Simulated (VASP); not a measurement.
A run of VASP 6.6.1 is set up as follows.

Contents of INCAR:

```
SYSTEM = Be3Te2Se
  PREC = Accurate
  ENCUT = 600
  EDIFF = 1E-6
  ISMEAR = 0
  SIGMA = 0.15
  LREAL = .False.
  LASPH = .True.
  NELM = 120
  ALGO = Normal
  ISIF = 2
  LWAVE = .False.
  LCHARG = .False.
  GGA = PE
  NBANDS = 21
  GGA_COMPAT = .False.
```

KPOINTS

```
regular mesh
0
Gamma
  4 4 2
  0 0 0
```

The input POSCAR:

```
Be3Te2Se
1.0
    3.9144106424      0.0000000000      0.0000000000
   -1.9572053212      3.3899790572      0.0000000000
    0.0000000000      0.0000000000      9.5136052267
Be Te Se
3 2 1
Direct
    0.3333333333      0.6666666667      0.5836852846
    0.0000000000      0.0000000000      0.2362006556
    0.6666666667      0.3333333333      0.9305843213
    0.3333333333      0.6666666667      0.3266289247
    0.6666666667      0.3333333333      0.6725905994
    0.0000000000      0.0000000000      0.0003102144
```

Potentials or basis: VASP PAW PBE potentials, release 64 (Be, Te, Se).

Launch:

```sh
$ cat potpaw_PBE.64/Be/POTCAR potpaw_PBE.64/Te/POTCAR potpaw_PBE.64/Se/POTCAR > POTCAR
$ mpirun -np 1 vasp_std > vasp.out
```

**Question.** Estimate the largest force.

**Answer.** 0.026 eV/Å.

**Question.** What does it give for the band gap on the k mesh?

**Answer.** 1.91 eV (least direct gap 2.24 eV).

**Question.** What does it give for the pressure?

**Answer.** 0.0 GPa.

Forces in eV/Å, atoms in the order of the input:
```
Be   0.000  0.000 -0.016
Be   0.000  0.000 -0.026
Be   0.000  0.000  0.010
Te   0.000  0.000  0.008
Te   0.000  0.000  0.004
Se   0.000  0.000  0.020
```

Caveat: the k points lie up to 0.46 Å⁻¹ apart; spin-orbit coupling is left out, which moves the levels of the heavy elements. A k mesh can miss the band edges.

The PBE single point behind this (6 atoms in its input) took 28 s of wall time on one MPI rank of Intel Xeon 8481C. The host was shared with other jobs, which can slow a run.
